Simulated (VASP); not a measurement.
# Mg2Sn (Fm-3m) in VASP: further runs

The runs below take Mg2Sn through vibrations by perturbation theory, with PBEsol.

All numbers are computed with VASP 6.6.1; they aren't measurements. Logs are shortened: lines on timing, memory, paths and dates and some standing lists are left out, and cuts for length are marked.

## (1) The cell of the first run

Symmetry: Fm-3m, No. 225, cubic system. The conventional cell has a = 6.713 Å, b = 6.713 Å, c = 6.713 Å, α = 90.00°, β = 90.00°, γ = 90.00°. Mg (site symmetry -43m) has 4 Sn at 2.91 Å and 6 Mg at 3.36 Å within 3.8 Å. Within 3.8 Å of Sn (site symmetry m-3m) lie 8 Mg at 2.91 Å.

## (2) Vibrations by perturbation theory, PBEsol (25.21 Å³/atom)

INCAR

```
PREC = Accurate ; ENCUT = 600
EDIFF = 1E-8 ; ISMEAR = -1
SIGMA = 0.05 ; LREAL = F
LASPH = T ; NELM = 120
ALGO = Normal ; ISIF = 2
LWAVE = F ; LCHARG = F
GGA = PS ; IBRION = 8
NSW = 1 ; GGA_COMPAT = F
```

KPOINTS

```
regular mesh
0
Gamma
  8 8 8
```

POSCAR

```
Mg2Sn
1.0
    0.0000000000      3.3563424100      3.3563424100
    3.3563424100      0.0000000000      3.3563424100
    3.3563424100      3.3563424100      0.0000000000
Mg Sn
2 1
Direct
    0.2500000000      0.2500000000      0.2500000000
    0.7500000000      0.7500000000      0.7500000000
    0.0000000000      0.0000000000      0.0000000000
```

Potentials or basis: VASP PAW PBE potentials, release 64 (Mg, Sn_d).

Started as:

```
> cat potpaw_PBE.64/Mg/POTCAR potpaw_PBE.64/Sn_d/POTCAR > POTCAR
> mpirun -np 1 vasp_std > vasp.out
```

OUTCAR:

```text
PREC = Accurate
   ENCUT = 600
   EDIFF = 1E-8
   ISMEAR = -1
   LREAL = F
   LASPH = T
   NELM = 120
   ISIF = 2
   GGA = PS
   IBRION = 8
   NSW = 1

 ion  position               nearest neighbor table
   1  0.250  0.250  0.250-   3 2.91   3 2.91   3 2.91   3 2.91   2 3.36   2 3.36   2 3.36   2 3.36
                             2 3.36   2 3.36
   2  0.750  0.750  0.750-   3 2.91   3 2.91   3 2.91   3 2.91   1 3.36   1 3.36   1 3.36   1 3.36
                             1 3.36   1 3.36
   3  0.000  0.000  0.000-   2 2.91   2 2.91   2 2.91   1 2.91   2 2.91   1 2.91   1 2.91   1 2.91

  LATTYP: Found a face centered cubic cell.
 ALAT       =     6.7126848200

  Lattice vectors:

 A1 = (   0.0000000000,   3.3563424100,   3.3563424100)
 A2 = (   3.3563424100,   0.0000000000,   3.3563424100)
 A3 = (   3.3563424100,   3.3563424100,   0.0000000000)

Analysis of symmetry for initial positions (statically):
=====================================================================
 Subroutine PRICEL returns:
 Original cell was already a primitive cell.

 Routine SETGRP: Setting up the symmetry group for a
 face centered cubic supercell.

 Subroutine GETGRP returns: Found 48 space group operations
 (whereof 48 operations were pure point group operations)
 out of a pool of 48 trial point group operations.

The static configuration has the point symmetry O_h .

Analysis of symmetry for dynamics (positions and initial velocities):
=====================================================================
 Subroutine PRICEL returns:
 Original cell was already a primitive cell.

 Routine SETGRP: Setting up the symmetry group for a
 face centered cubic supercell.

 Subroutine GETGRP returns: Found 48 space group operations
[... 560 lines left out ...]
  energy-cutoff  :      600.00
  volume of cell :       75.62
      direct lattice vectors                 reciprocal lattice vectors
     0.000000000  3.356342410  3.356342410    -0.148971690  0.148971690  0.148971690
     3.356342410  0.000000000  3.356342410     0.148971690 -0.148971690  0.148971690
     3.356342410  3.356342410  0.000000000     0.148971690  0.148971690 -0.148971690

 POSITION                                       TOTAL-FORCE (eV/Angst)
 -----------------------------------------------------------------------------------
      1.67817      1.67817      1.67817        -0.000000      0.000000      0.000000
      5.03451      5.03451      5.03451         0.000000     -0.000000     -0.000000
      0.00000      0.00000      0.00000        -0.000000     -0.000000     -0.000000
 -----------------------------------------------------------------------------------
    total drift:                               -0.000000      0.000000     -0.000000

  FREE ENERGIE OF THE ION-ELECTRON SYSTEM (eV)
  ---------------------------------------------------
  free  energy   TOTEN  =        -8.3285819892 eV

  energy  without entropy=       -8.3257820314  energy(sigma->0) =       -8.32718201

[... ionic steps 2 to 9 ...]

--------------------------------------- Ionic step       10  -------------------------------------------

 Free energy of the ion-electron system (eV)
  ---------------------------------------------------
  ---------------------------------------------------
  free energy    TOTEN  =        -0.22414325 eV

  energy without entropy =       -0.22414325

------------------------ aborting loop because EDIFF is reached ----------------------------------------

 INTERNAL STRAIN TENSOR  FOR ION    3  DIRECTION 1   (eV/Angst):
 -----------------------------------------------------------------------------
    -0.02299 -0.00000 -0.00000
    -0.00000  0.01483 -0.00000
     0.00000 -0.00000  0.01483

 INTERNAL STRAIN TENSOR FOR ION    3 for displacements in x,y,z  (eV/Angst):
          X           Y           Z          XY          YZ          ZX
  --------------------------------------------------------------------------------
  x     0.00000     0.00000     0.00000     0.00000     0.00000     0.00000
  y     0.00000     0.00000     0.00000     0.00000     0.00000     0.00000
  z     0.00000     0.00000     0.00000     0.00000     0.00000     0.00000

 SECOND DERIVATIVES (NOT SYMMETRIZED)
 ------------------------------------
               1X          1Y          1Z          2X          2Y          2Z          3X          3Y          3Z
  1X    -3.378315    0.000000    0.000000    0.946932    0.000000    0.000000    2.431383    0.000000    0.000000
  1Y     0.000000   -3.378315    0.000000    0.000000    0.946932   -0.000000    0.000000    2.431383    0.000000
  1Z     0.000000    0.000000   -3.378315    0.000000   -0.000000    0.946932    0.000000    0.000000    2.431383
  2X     0.946932    0.000000    0.000000   -3.378315    0.000000    0.000000    2.431383    0.000000    0.000000
  2Y     0.000000    0.946932   -0.000000    0.000000   -3.378315    0.000000    0.000000    2.431383    0.000000
  2Z     0.000000   -0.000000    0.946932    0.000000    0.000000   -3.378315    0.000000    0.000000    2.431383
  3X     2.427495    0.000000    0.000000    2.427495    0.000000    0.000000   -4.854990    0.000000    0.000000
  3Y     0.000000    2.427495    0.000000    0.000000    2.427495    0.000000    0.000000   -4.854990    0.000000
  3Z     0.000000    0.000000    2.427495    0.000000    0.000000    2.427495    0.000000    0.000000   -4.854990

 Eigenvectors and eigenvalues of the dynamical matrix
 ----------------------------------------------------

   1 f  =    6.594902 THz    41.436993 2PiTHz  219.982261 cm-1    27.274312 meV
             X         Y         Z           dx          dy          dz
      1.678171  1.678171  1.678171     0.705980   -0.039906   -0.000000
      5.034514  5.034514  5.034514    -0.705980    0.039906    0.000000
      0.000000  0.000000  0.000000     0.000000    0.000000    0.000000
[... 43 lines left out ...]
   9 f/i=    0.002131 THz     0.013392 2PiTHz    0.071098 cm-1     0.008815 meV
             X         Y         Z           dx          dy          dz
      1.678171  1.678171  1.678171     0.094091   -0.359593   -0.083281
      5.034514  5.034514  5.034514     0.094091   -0.359593   -0.083281
      0.000000  0.000000  0.000000     0.208110   -0.795342   -0.184199

--------------------------------------------------------------------------------------------------------

 ELASTIC MODULI CONTR FROM IONIC RELAXATION (kBar)
 Direction    XX          YY          ZZ          XY          YZ          ZX
 --------------------------------------------------------------------------------
 XX          -0.0000     -0.0000     -0.0000      0.0000     -0.0000      0.0000
 YY          -0.0000     -0.0000     -0.0000      0.0000      0.0000     -0.0000
 ZZ          -0.0000     -0.0000     -0.0000      0.0000      0.0000      0.0000
 XY           0.0000      0.0000      0.0000    -62.6586      0.0000     -0.0000
 YZ          -0.0000      0.0000      0.0000      0.0000    -62.6586      0.0000
 ZX           0.0000     -0.0000      0.0000     -0.0000      0.0000    -62.6586
 --------------------------------------------------------------------------------
```

Wall time 7 min (1 thread of Oxide Virtual Turin-like, shared host); peak memory 0.45 GiB.

Results:

```yaml
Highest_phonon_frequency_at_Γ: 220 cm⁻¹
```

Phonon frequencies in cm⁻¹ (negative: imaginary):
```tsv
q point	frequencies
(0.000, 0.000, 0.000)	0 0 0 196 196 196 220 220 220
```

Caveat: the PAW data sets were made with another functional, which shifts forces and pressure a little; spin-orbit coupling is left out, which moves the levels of the heavy elements.

## (3) Vibrations by perturbation theory, PBEsol

This run uses another cell than the first one, of 25.59 Å³/atom.

INCAR

```
SYSTEM = Mg2Sn
PREC     = Accurate       ! precision mode
ENCUT    = 600            ! plane-wave cutoff, eV
EDIFF    = 1E-8           ! SCF threshold, eV
ISMEAR   = -1             ! smearing method
SIGMA    = 0.05           ! smearing width, eV
LREAL    = .False.        ! projectors in reciprocal space
LASPH    = .True.         ! aspherical terms in the spheres
NELM     = 120            ! most SCF steps
ALGO     = Normal         ! electronic algorithm
ISIF     = 2              ! what is computed and relaxed
LWAVE    = .False.        ! write WAVECAR
LCHARG   = .False.        ! write CHGCAR
GGA      = PS             ! functional
NBANDS   = 16             ! bands
IBRION   = 8              ! ionic algorithm
NSW      = 1              ! ionic steps
GGA_COMPAT= .False.
```

KPOINTS

```
regular mesh
0
Gamma
  8 8 8
  0 0 0
```

POSCAR

```
Mg2Sn
1.0
    0.0000000000      3.3732939218      3.3732939218
    3.3732939218      0.0000000000      3.3732939218
    3.3732939218      3.3732939218      0.0000000000
Mg Sn
2 1
Direct
    0.2500000000      0.2500000000      0.2500000000
    0.7500000000      0.7500000000      0.7500000000
    0.0000000000      0.0000000000      0.0000000000
```

Potentials or basis: VASP PAW PBE potentials, release 64 (Mg, Sn_d).

Started as:

```
> cat potpaw_PBE.64/Mg/POTCAR potpaw_PBE.64/Sn_d/POTCAR > POTCAR
> mpirun -np 1 vasp_std > vasp.out
```

OUTCAR:

```text
SYSTEM = Mg2Sn
   PREC = Accurate
   ENCUT = 600
   EDIFF = 1E-8
   ISMEAR = -1
   LREAL = .False.
   LASPH = .True.
   NELM = 120
   ISIF = 2
   GGA = PS
   IBRION = 8
   NSW = 1

 ion  position               nearest neighbor table
   1  0.250  0.250  0.250-   3 2.92   3 2.92   3 2.92   3 2.92   2 3.37   2 3.37   2 3.37   2 3.37
                             2 3.37   2 3.37
   2  0.750  0.750  0.750-   3 2.92   3 2.92   3 2.92   3 2.92   1 3.37   1 3.37   1 3.37   1 3.37
                             1 3.37   1 3.37
   3  0.000  0.000  0.000-   2 2.92   2 2.92   2 2.92   1 2.92   2 2.92   1 2.92   1 2.92   1 2.92

[... 721 lines left out ...]
  3Y     0.000000    2.290529    0.000000    0.000000    2.290529    0.000000    0.000000   -4.581058    0.000000
  3Z     0.000000    0.000000    2.290529    0.000000    0.000000    2.290529    0.000000    0.000000   -4.581058

 Eigenvectors and eigenvalues of the dynamical matrix
 ----------------------------------------------------

   1 f  =    6.445057 THz    40.495484 2PiTHz  214.983945 cm-1    26.654600 meV
             X         Y         Z           dx          dy          dz
      1.686647  1.686647  1.686647     0.255949    0.277189   -0.598044
      5.059941  5.059941  5.059941    -0.255949   -0.277189    0.598044
      0.000000  0.000000  0.000000     0.000000   -0.000000    0.000000
[... 43 lines left out ...]
   9 f/i=    0.006945 THz     0.043638 2PiTHz    0.231666 cm-1     0.028723 meV
             X         Y         Z           dx          dy          dz
      1.686647  1.686647  1.686647     0.379182   -0.030485   -0.000000
      5.059941  5.059941  5.059941     0.379182   -0.030485    0.000000
      0.000000  0.000000  0.000000     0.840250   -0.067553    0.000000

--------------------------------------------------------------------------------------------------------

 ELASTIC MODULI CONTR FROM IONIC RELAXATION (kBar)
 Direction    XX          YY          ZZ          XY          YZ          ZX
 --------------------------------------------------------------------------------
 XX          -0.0000     -0.0000     -0.0000     -0.0000     -0.0000     -0.0000
 YY          -0.0000     -0.0000     -0.0000     -0.0000     -0.0000     -0.0000
 ZZ          -0.0000     -0.0000     -0.0000     -0.0000     -0.0000     -0.0000
 XY          -0.0000     -0.0000     -0.0000    -53.6975      0.0000      0.0000
 YZ          -0.0000     -0.0000     -0.0000      0.0000    -53.6975     -0.0000
 ZX          -0.0000     -0.0000     -0.0000      0.0000      0.0000    -53.6975
 --------------------------------------------------------------------------------
```

It took 6.7 min on 1 thread of Oxide Virtual Turin-like, shared host; peak memory 0.5 GiB.

Results:

```
Highest phonon frequency at Γ : 215 cm⁻¹
```

Phonon frequencies in cm⁻¹ (negative: imaginary):
| q point | frequencies |
| --- | --- |
| (0.000, 0.000, 0.000) | 0 0 0 190 190 190 215 215 215 |

Caveat: the PAW data sets were made with another functional, which shifts forces and pressure a little; spin-orbit coupling is left out, which moves the levels of the heavy elements.
